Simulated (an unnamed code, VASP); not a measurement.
Zr18HO36F: VASP beside the unnamed code

```
Zr O F H
1.0
    10.79752    0.00000    0.00000
     5.39876    9.35093    0.00000
     0.00000    0.00000   19.90807
Zr O F H
18 36 1 1
Direct
  0.88889 0.22222 0.16248
  0.22222 0.22222 0.16248
  0.55556 0.22222 0.16248
  0.88889 0.55556 0.16248
  0.22222 0.55556 0.16248
  0.55556 0.55556 0.16248
  0.88889 0.88889 0.16248
  0.22222 0.88889 0.16248
  0.55556 0.88889 0.16248
  0.00239 0.99517 0.30582
  0.33400 0.99970 0.30587
  0.66676 0.00006 0.30558
  0.00246 0.33553 0.30585
  0.32769 0.33148 0.30510
  0.68967 0.32197 0.31004
  0.99918 0.66704 0.30420
  0.32783 0.67420 0.30511
  0.66704 0.66672 0.30561
  0.10755 0.44399 0.34460
  0.37476 0.47936 0.36396
  0.78927 0.44805 0.34255
  0.10756 0.78175 0.34461
  0.44377 0.78006 0.34467
  0.77504 0.77906 0.34553
  0.11490 0.10931 0.34458
  0.44384 0.10941 0.34470
  0.78917 0.09600 0.34252
  0.00000 0.00000 0.19938
  0.33333 0.00000 0.19938
  0.66667 0.00000 0.19938
  0.00000 0.33333 0.19938
  0.33333 0.33333 0.19938
  0.66667 0.33333 0.19938
  0.00000 0.66667 0.19938
  0.33333 0.66667 0.19938
  0.66667 0.66667 0.19938
  0.89256 0.22037 0.26928
  0.22335 0.22229 0.26764
  0.55105 0.23516 0.27395
  0.88945 0.55940 0.26650
  0.22212 0.55562 0.26652
  0.55103 0.54700 0.27396
  0.88940 0.88445 0.26653
  0.22327 0.88776 0.26766
  0.55657 0.88843 0.26731
  0.77778 0.77778 0.12558
  0.11111 0.77778 0.12558
  0.44444 0.77778 0.12558
  0.77778 0.11111 0.12558
  0.11111 0.11111 0.12558
  0.44444 0.11111 0.12558
  0.77778 0.44444 0.12558
  0.11111 0.44444 0.12558
  0.44444 0.44444 0.12558
  0.62696 0.35314 0.40645
  0.45362 0.43989 0.39708
```

Alike in both runs: task single point; functional revPBE; dispersion D3(BJ); k mesh 1 × 1 × 1; occupations gaussian, width 0.03 eV; no spin polarisation.

```csv
,VASP,unnamed code
version,VASP 6.6.1,unnamed code
potentials or method,"VASP PAW PBE potentials, release 64 (Zr_sv, O, F, H)","scalar-relativistic, plane waves, PAW"
plane-wave cutoff (eV),520,420
valence electrons in the cell,440,440
```

|  | VASP | unnamed code | unnamed code less VASP |
| --- | --- | --- | --- |
| rms of the force components (eV/Å) | 0.233 | 0.233 | 0.0000 |

VASP's potentials were made for PBE, not for revPBE. Atom by atom the forces differ by 0.017 eV/Å (rms over components).

Run times:

|  | VASP | unnamed code |
| --- | --- | --- |
| wall time | not given | 5.1 s |
| run on | 1 core | 4 threads |
| processor | Intel Xeon Platinum 8259CL (Skylake/Cascade Lake) | AMD EPYC 7R13 (Zen 3) |
| GPUs | none | 1 NVIDIA H100 GPU |
| launch command | `mpirun -np 1 vasp_gam > vasp.out` | not recorded |

Each run was timed once on a shared host, so it is rough. A time includes anything else that the run computed. The unnamed code was a development build.
